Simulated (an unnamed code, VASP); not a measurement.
Two plane-wave programs on TiO2

```
CELL_PARAMETERS angstrom
4.64939 -0.03916 0.03928
0.03843 4.64878 0.08131
-0.02555 -0.05181 2.97371
ATOMIC_POSITIONS crystal
Ti 0.00381 0.99273 0.97659
Ti 0.50381 0.49273 0.47661
O 0.30811 0.29701 0.01557
O 0.19951 0.79701 0.51557
O 0.69951 0.68843 0.01557
O 0.80811 0.18843 0.51556
```

Alike in both runs: functional PBE; k mesh 6 × 6 × 10; occupations gaussian, width 0.02 eV; no spin polarisation.

The unnamed code relaxed the structure, and its values are those at the end. VASP's run is a single point on that final structure, the one shown.

|  | VASP | unnamed code |
| --- | --- | --- |
| version | VASP 6.6.1 | unnamed code |
| potentials or method | VASP PAW PBE potentials, release 64 (Ti_sv, O) | scalar-relativistic, plane waves, PAW |
| plane-wave cutoff (eV) | 600 | 420 |
| valence electrons in the cell | 48 | 48 |

The unnamed code gave:

- gap on the k mesh at the Fermi level (eV): 2.03
- least direct gap on the mesh (eV): 2.18
- pressure (GPa): 0.0
- rms of the force components (eV/Å): 0.000

Task: What did VASP give for the same quantities?

Result: gap on the k mesh at the Fermi level (eV): 2.01; least direct gap on the mesh (eV): 2.16; pressure (GPa): 0.4; rms of the force components (eV/Å): 0.022.

With one functional, cell and mesh, what is left measures potentials, basis and numerics.

Run times:

- unnamed code: 6.5 min of wall time on 2 threads of an Arm Neoverse V1, started by `dft run input.yaml --threads 2 --pin off --max-ram 5120MiB --backend cpu --events-out ev --progress --plain --runs-dir out`.

Each run was timed once on a host shared with other jobs, which can slow it. The unnamed code's time covers its whole relaxation, of 20 steps. The unnamed code was a development build.
